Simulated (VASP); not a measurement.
# FeO (I4/mmm) in VASP: further runs

FeO is run at these levels: PBEsol; tasks: single point.

All numbers are computed with VASP 6.6.1; they aren't measurements. Logs are shortened: lines on timing, memory, paths and dates and some standing lists are left out, and cuts for length are marked.

## 1. The cell of the first run

The structure is tetragonal, space group I4/mmm (No. 139). The conventional cell has a = 3.204 Å, b = 3.204 Å, c = 4.167 Å, α = 90.00°, β = 90.00°, γ = 90.00°. Fe (site symmetry 4/mmm) has 6 O at 2.08 to 2.27 Å within 2.8 Å. O (site symmetry 4/mmm) has 6 Fe at 2.08 to 2.27 Å within 2.8 Å.

## 2. Single point, PBEsol

INCAR reads:

```
ALGO = Normal ; EDIFF = 1E-6
ENCUT = 520 ; GGA = PS
ISIF = 2 ; ISMEAR = -1
LASPH = T ; LCHARG = F
LREAL = F ; LWAVE = F
NBANDS = 14 ; NELM = 60
PREC = Accurate ; SIGMA = 0.05
```

KPOINTS reads:

```
k-points
0
Gamma
  12 12 12
```

POSCAR reads:

```
FeO
1.0
   -1.6021034130      1.6021034130      2.0833922500
    1.6021034130     -1.6021034130      2.0833922500
    1.6021034130      1.6021034130     -2.0833922500
Fe O
1 1
Direct
    0.0000000000      0.0000000000      0.0000000000
    0.5000000000      0.5000000000      0.0000000000
```

Potentials or basis: VASP PAW PBE potentials, release 64 (Fe, O).

Run with:

```sh
$ cat potpaw_PBE.64/Fe/POTCAR potpaw_PBE.64/O/POTCAR > POTCAR
$ mpirun -np 1 vasp_std > vasp.out
```

OUTCAR:

```text
EDIFF = 1E-6
   ENCUT = 520
   GGA = PS
   ISIF = 2
   ISMEAR = -1
   LASPH = T
   LREAL = F
   NELM = 60
   PREC = Accurate

 ion  position               nearest neighbor table
   1  0.000  0.000  0.000-   2 2.08   2 2.08   2 2.27   2 2.27   2 2.27   2 2.27
   2  0.500  0.500  0.000-   1 2.08   1 2.08   1 2.27   1 2.27   1 2.27   1 2.27

  LATTYP: Found a body centered tetragonal cell.
 ALAT       =     3.2042068260
 C/A-ratio  =     1.3004105934

  Lattice vectors:

 A1 = (  -1.6021034130,   1.6021034130,   2.0833922500)
 A2 = (   1.6021034130,  -1.6021034130,   2.0833922500)
 A3 = (   1.6021034130,   1.6021034130,  -2.0833922500)

Analysis of symmetry for initial positions (statically):
=====================================================================
 Subroutine PRICEL returns:
 Original cell was already a primitive cell.

 Routine SETGRP: Setting up the symmetry group for a
 body centered tetragonal supercell.

 Subroutine GETGRP returns: Found 16 space group operations
 (whereof 16 operations were pure point group operations)
 out of a pool of 16 trial point group operations.

The static configuration has the point symmetry D_4h.

Analysis of symmetry for dynamics (positions and initial velocities):
=====================================================================
 Subroutine PRICEL returns:
 Original cell was already a primitive cell.

 Routine SETGRP: Setting up the symmetry group for a
 body centered tetragonal supercell.

 Subroutine GETGRP returns: Found 16 space group operations
 (whereof 16 operations were pure point group operations)
 out of a pool of 16 trial point group operations.

The dynamic configuration has the point symmetry D_4h.

 Subroutine INISYM returns: Found 16 space group operations
 (whereof 16 operations are pure point group operations),
 and found     1 'primitive' translations

----------------------------------------------------------------------------------------

                                     Primitive cell

  volume of cell :      21.3901

  direct lattice vectors                    reciprocal lattice vectors
    -1.602103413  1.602103413  2.083392250     0.000000000  0.312089717  0.239993213
     1.602103413 -1.602103413  2.083392250     0.312089717  0.000000000  0.239993213
     1.602103413  1.602103413 -2.083392250     0.312089717  0.312089717  0.000000000

  length of vectors
     3.077985373  3.077985373  3.077985373     0.393696245  0.393696245  0.441361510

  position of ions in fractional coordinates (direct lattice)
     0.000000000  0.000000000  0.000000000
     0.500000000  0.500000000  0.000000000

  ion indices of the primitive-cell ions
   primitive index   ion index
                 1           1
                 2           2

----------------------------------------------------------------------------------------

 KPOINTS: k-points

Automatic generation of k-mesh.
 Grid dimensions read from file:
 generate k-points for:   12   12   12

 Generating k-lattice:

  Cartesian coordinates                     Fractional coordinates (reciprocal lattice)
     0.000000000  0.026007476  0.019999434     0.083333333 -0.000000000  0.000000000
     0.026007476  0.000000000  0.019999434    -0.000000000  0.083333333  0.000000000
     0.026007476  0.026007476  0.000000000     0.000000000  0.000000000  0.083333333

  Length of vectors
     0.032808020  0.032808020  0.036780126

  Shift w.r.t. Gamma in fractional coordinates (k-lattice)
     0.000000000  0.000000000  0.000000000

 Subroutine IBZKPT returns following result:
 ===========================================

 Found    163 irreducible k-points:

 Following reciprocal coordinates:
            Coordinates               Weight
  0.000000  0.000000  0.000000      1.000000
  0.083333  0.000000 -0.000000      8.000000
  0.166667  0.000000 -0.000000      8.000000
  0.250000  0.000000 -0.000000      8.000000
  0.333333 -0.000000  0.000000      8.000000
  0.416667  0.000000 -0.000000      8.000000
[... 16 lines left out ...]
  0.500000  0.166667 -0.000000     16.000000
 -0.416667  0.166667  0.000000     16.000000
 [... further k-points ...]
   k-points           NKPTS =    163   k-points in BZ     NKDIM =    163   number of bands    NBANDS=     14
   number of dos      NEDOS =    301   number of ions     NIONS =      2
   total plane-waves  NPLWV =  13824
   dimension x,y,z NGX =    24 NGY =   24 NGZ =   24
   dimension x,y,z NGXF=    48 NGYF=   48 NGZF=   48
   ions per type =               1   1
   NGX,Y,Z   is equivalent  to a cutoff of  12.96, 12.96, 12.96 a.u.
   NGXF,Y,Z  is equivalent  to a cutoff of  25.93, 25.93, 25.93 a.u.
 SYSTEM =  unknown system
   PREC   = accura    normal or accurate (medium, high low for compatibility)
   ISTART =      0    job   : 0-new  1-cont  2-samecut
   ICHARG =      2    charge: 1-file 2-atom 10-const
   ISPIN  =      1    spin polarized calculation?
   LNONCOLLINEAR =      F non collinear calculations
   LSORBIT =      F    spin-orbit coupling
   LASPH  =      T    aspherical Exc in radial PAW
   ENCUT  =  520.0 eV  38.22 Ry    6.18 a.u.   5.72  5.72  5.72*2*pi/ulx,y,z
   NELM   =     60;   NELMIN=  2; NELMDL= -5     # of ELM steps
   EDIFF  = 0.1E-05   stopping-criterion for ELM
   LREAL  =      F    real-space projection
   EDIFFG = 0.1E-04   stopping-criterion for IOM
   NSW    =      0    number of steps for IOM
   IBRION =     -1    ionic relax: 0-MD 1-quasi-New 2-CG
   NFREE  =      0    steps in history (QN), initial steepest desc. (CG)
   ISIF   =      2    stress and relaxation
   ISYM   =      2    0-nonsym 1-usesym 2-fastsym
   POTIM  = 0.5000    time-step for ionic-motion
   TEBEG  =    0.0;   TEEND  =   0.0 temperature during run
   PSTRESS=    0.0 pullay stress
   NELECT =      14.0000    total number of electrons
   NUPDOWN=      -1.0000    fix difference up-down
   EMIN   =  10.00;   EMAX   =-10.00  energy-range for DOS
   EFERMI =   0.00;   METHOD = LEGACY
   ISMEAR =    -1;   SIGMA  =   0.05  broadening in eV -4-tet -1-fermi 0-gaus
   EFERMI_NEDOS =   21; number of points for ismear=-14 and -15
   IALGO  =     38    algorithm
   IMIX   =      4    mixing-type and parameters
     AMIX     =   0.40;   BMIX     =  1.00
     AMIX_MAG =   1.60;   BMIX_MAG =  1.00
  volume/ion in A,a.u.               =      10.70        72.17
  Fermi-wavevector in a.u.,A,eV,Ry     =   1.421391  2.686039 27.488551  2.020352
  Thomas-Fermi vector in A             =   2.542205
   LORBIT       =      0    0 simple, 1 ext, 2 COOP (PROOUT), +10 PAW based schemes
   GGA     = PS    functional components
   LHFCALC =     F    Hartree Fock is set to
   AEXX    =    0.0000 exact exchange contribution
   IVDW    =     0    specifies the selected vdW correction
   LEPSILON=     F    determine dielectric tensor
   LRPA    =     F    only Hartree local field effects (RPA)
 non-spin polarized calculation
  energy-cutoff  :      520.00
  volume of cell :       21.39
 maximum number of plane-waves:       588
   NGX = 11   NGY = 11   NGZ = 11

 number of electron      14.0000002 magnetization

 Free energy of the ion-electron system (eV)
  ---------------------------------------------------
  ext. energy  EPLUGINS =         0.00000000
  ---------------------------------------------------
  free energy    TOTEN  =       -14.14137805 eV

  energy without entropy =      -14.06468714  energy(sigma->0) =      -14.10303260

 E-fermi :   4.6279     XC(G=0): -12.1042

 val. band max:        4.6272991496   @ k =  -0.4167   0.5000   0.2500
 cond. band min:       4.6295463334   @ k =  -0.4167  -0.4167   0.3333
 fundamental gap:      0.0022471838
 Fermi energy:         4.6278867506

 k-point     1 :       0.0000    0.0000    0.0000
  band No.  band energies     occupation
      1     -15.2659      2.00000
      2       1.0482      2.00000
      3       1.3171      2.00000
      4       1.3171      2.00000
      5       3.3462      2.00000
      6       3.3462      2.00000
      7       3.6021      2.00000
      8       3.7972      2.00000
      9       3.7999      2.00000
     10       5.5106      0.00000
     11      20.5356      0.00000
     12      22.2470      0.00000
     13      22.2470      0.00000
     14      22.2986      0.00000

 k-point     2 :       0.0833    0.0000   -0.0000
  band No.  band energies     occupation
      1     -15.2074      2.00000
      2       0.6887      2.00000
      3       0.9796      2.00000
      4       1.1084      2.00000
      5       3.4387      2.00000
      6       3.4448      2.00000
      7       3.8049      2.00000
      8       3.9267      2.00000
      9       3.9973      1.99999
     10       5.9225      0.00000
     11      19.4074      0.00000
     12      21.7725      0.00000
     13      22.1765      0.00000
     14      22.5153      0.00000

 k-point     3 :       0.1667    0.0000   -0.0000
  band No.  band energies     occupation
      1     -15.0435      2.00000
      2      -0.2571      2.00000
      3       0.4863      2.00000
      4       0.6653      2.00000
      5       3.6366      2.00000
      6       3.6429      2.00000
      7       3.9184      2.00000
      8       4.4772      1.90636
      9       4.5250      1.77353
     10       6.8653      0.00000
     11      17.5395      0.00000
     12      20.5058      0.00000
     13      21.6815      0.00000
     14      22.7874      0.00000
[... 324 lines left out ...]
 k-point    23 :       0.5000    0.1667   -0.0000
  band No.  band energies     occupation
      1     -14.3059      2.00000
      2      -2.4564      2.00000
      3      -0.7992      2.00000
      4      -0.4131      2.00000
      5       3.9913      1.99999
      6       4.4429      1.95175
      7       4.6033      1.24059
      8       5.4302      0.00000
      9       5.8273      0.00000
     10      10.4729      0.00000
     11      13.3533      0.00000
     12      15.7622      0.00000
     13      18.9081      0.00000
     14      24.1719      0.00000

 k-point    24 :      -0.4167    0.1667    0.0000
  band No.  band energies     occupation
      1     -14.4544      2.00000
      2      -2.0969      2.00000
      3      -0.5780      2.00000
      4      -0.1344      2.00000
      5       3.6567      2.00000
      6       4.3924      1.98215
      7       4.5431      1.68987
      8       5.1498      0.00006
      9       5.5907      0.00000
     10       9.8644      0.00000
     11      14.1282      0.00000
     12      16.2706      0.00000
     13      19.2511      0.00000
     14      23.1811      0.00000

 [... further k-points ...]

------------------------ aborting loop because EDIFF is reached ----------------------------------------

  FORCE on cell =-STRESS in cart. coord.  units (eV):
  Direction    XX          YY          ZZ          XY          YZ          ZX
  --------------------------------------------------------------------------------------
  -------------------------------------------------------------------------------------
  Total       -4.7342774     -4.7342774     -5.2263580      0.0000000     -0.0000000     -0.0000000
  in kB     -354.6109620   -354.6109620   -391.4692085      0.0000000     -0.0000000     -0.0000000
  external PRESSURE =    -366.8970442 kB  Pullay stress =       0.0000000 kB

 VOLUME and BASIS-vectors are now :
 -----------------------------------------------------------------------------
  energy-cutoff  :      520.00
  volume of cell :       21.39
      direct lattice vectors                 reciprocal lattice vectors
    -1.602103413  1.602103413  2.083392250     0.000000000  0.312089717  0.239993213
     1.602103413 -1.602103413  2.083392250     0.312089717  0.000000000  0.239993213
     1.602103413  1.602103413 -2.083392250     0.312089717  0.312089717  0.000000000

 POSITION                                       TOTAL-FORCE (eV/Angst)
 -----------------------------------------------------------------------------------
      0.00000      0.00000      0.00000        -0.000000      0.000000     -0.000000
      0.00000      0.00000      2.08339         0.000000      0.000000      0.000000
 -----------------------------------------------------------------------------------
    total drift:                               -0.000000      0.000000     -0.000000

  FREE ENERGIE OF THE ION-ELECTRON SYSTEM (eV)
  ---------------------------------------------------
  free  energy   TOTEN  =       -14.1413780476 eV

  energy  without entropy=      -14.0646871427  energy(sigma->0) =      -14.10303260
```

Wall time 20 s (1 thread of Intel Xeon 6975P-C (Granite Rapids), shared host); peak memory 0.17 GiB.

What came out:

| Item | Value |
| --- | --- |
| Free energy | -14.1414 eV |
| Pressure | -36.7 GPa |
| Band gap on the k mesh | zero (bands 7 and 8 overlap by 0.90 eV) |

Stress tensor (GPa, compression positive):
```
-35.46   0.00   0.00
  0.00 -35.46   0.00
  0.00   0.00 -39.15
```

Levels at points of the mesh, in eV from the Fermi level:
```tsv
k point	band 4	band 5	band 6	band 7	band 8	band 9	band 10	band 11
(0.00, 0.00, 0.00)	-3.31	-1.28	-1.28	-1.03	-0.83	-0.83	0.88	15.91
(0.50, 0.00, 0.00)	-5.11	-0.27	-0.21	0.00	1.28	1.73	4.67	8.74
(0.50, 0.50, 0.00)	-4.07	-2.21	-0.49	-0.04	0.04	0.05	6.13	8.50
(0.50, 0.50, 0.50)	-4.55	-2.12	-0.25	-0.08	-0.01	-0.01	6.27	9.53
```

Caveat: the cell stands under tension; the PAW data sets were made with another functional, which shifts forces and pressure a little; the run has no spin polarisation; semilocal functionals often make such compounds metallic where correlation or magnetic order opens a gap, which also shifts bond lengths.

## 3. Single point, PBEsol, collinear spin, zero start

INCAR reads:

```
SYSTEM = FeO
PREC = Accurate
ENCUT = 520
EDIFF = 1E-6
ISMEAR = -1
SIGMA = 0.05
LREAL = .False.
LASPH = .True.
NELM = 150
ALGO = Normal
ISIF = 2
LWAVE = .False.
LCHARG = .False.
ISPIN = 2
MAGMOM = 0 0
LORBIT = 11
NUPDOWN = 0.0
LMAXMIX = 4
GGA = PS
NBANDS = 18
```

KPOINTS reads:

```
Automatic mesh
0
Gamma
  10 10 10
  0 0 0
```

POSCAR is that of step 2.

Potentials or basis: VASP PAW PBE potentials, release 64 (Fe, O).

Run with:

```sh
$ cat potpaw_PBE.64/Fe/POTCAR potpaw_PBE.64/O/POTCAR > POTCAR
$ mpirun -np 1 vasp_std > vasp.out
```

It took 34 s on 1 thread of Intel Xeon 6975P-C (Granite Rapids), shared host; peak memory 0.19 GiB.

It converged, with:

```
Free energy                                           : -14.1422 eV
Pressure                                              : -36.7 GPa
Net moment                                            : 0.00 μB per cell
Valence electrons inside the program's atomic spheres : Fe 6.79; O 4.87
```

Stress tensor (GPa, compression positive):
```
-35.51   0.00   0.00
  0.00 -35.51   0.00
  0.00   0.00 -39.20
```

Caveat: the cell stands under tension; the PAW data sets were made with another functional, which shifts forces and pressure a little; the total moment is fixed, so each spin has its own Fermi level.

## 4. Single point, PBEsol, collinear spin, ferromagnetic start

INCAR reads:

```
PREC = Accurate ; ENCUT = 520
EDIFF = 1E-6 ; ISMEAR = -1
SIGMA = 0.05 ; LREAL = False
LASPH = True ; NELM = 150
ALGO = Normal ; ISIF = 2
LWAVE = False ; LCHARG = False
ISPIN = 2 ; MAGMOM = 0.8 0
LORBIT = 11 ; NUPDOWN = 0.8
LMAXMIX = 4 ; GGA = PS
NBANDS = 18
```

KPOINTS reads:

```
Automatic mesh
0
Gamma
  10 10 10
```

POSCAR is that of step 3.

Run with:

```sh
$ cat potpaw_PBE.64/Fe/POTCAR potpaw_PBE.64/O/POTCAR > POTCAR
$ mpirun -np 1 vasp_std > vasp.out
```

It took 48 s on 1 thread of Intel Xeon 6975P-C (Granite Rapids), shared host; peak memory 0.18 GiB.

It converged, with:

* Free energy: -14.3101 eV
* Pressure: -33.7 GPa
* Net moment: 0.80 μB per cell
* Site moments: Fe +0.79; O +0.02 μB
* Valence electrons inside the program's atomic spheres: Fe 6.78; O 4.87

Stress tensor (GPa, compression positive):
```
-32.42   0.00   0.00
  0.00 -32.42   0.00
  0.00   0.00 -36.22
```

Caveat: the cell stands under tension; the PAW data sets were made with another functional, which shifts forces and pressure a little; the total moment is fixed, so each spin has its own Fermi level; a cell with one magnetic atom can't hold antiferromagnetic order, which such compounds often take.

## 5. The runs side by side

| spin | fixed moment (μB) | k mesh | pressure (GPa) | moment (μB) |
| --- | --- | --- | --- | --- |
| off | - | 12 × 12 × 12 | -36.7 | - |
| collinear, zero start | 0.0 | 10 × 10 × 10 | -36.7 | 0.00 |
| collinear, ferromagnetic start | 0.8 | 10 × 10 × 10 | -33.7 | 0.80 |

Alike in all rows: task single point; level PBEsol; potentials or basis VASP PAW PBE potentials, release 64 (Fe, O); cell as given; cutoff (eV) 520; smearing fermi-dirac 0.05 eV.

Caveats: the cell stands under tension; the PAW data sets were made with another functional, which shifts forces and pressure a little; the total moment is fixed, so each spin has its own Fermi level (at least some runs); semilocal functionals often make such compounds metallic where correlation or magnetic order opens a gap, which also shifts bond lengths (at least some runs); a cell with one magnetic atom can't hold antiferromagnetic order, which such compounds often take (at least some runs).

Total energies depend on the potentials used, so only differences within one code and one set of settings carry meaning.
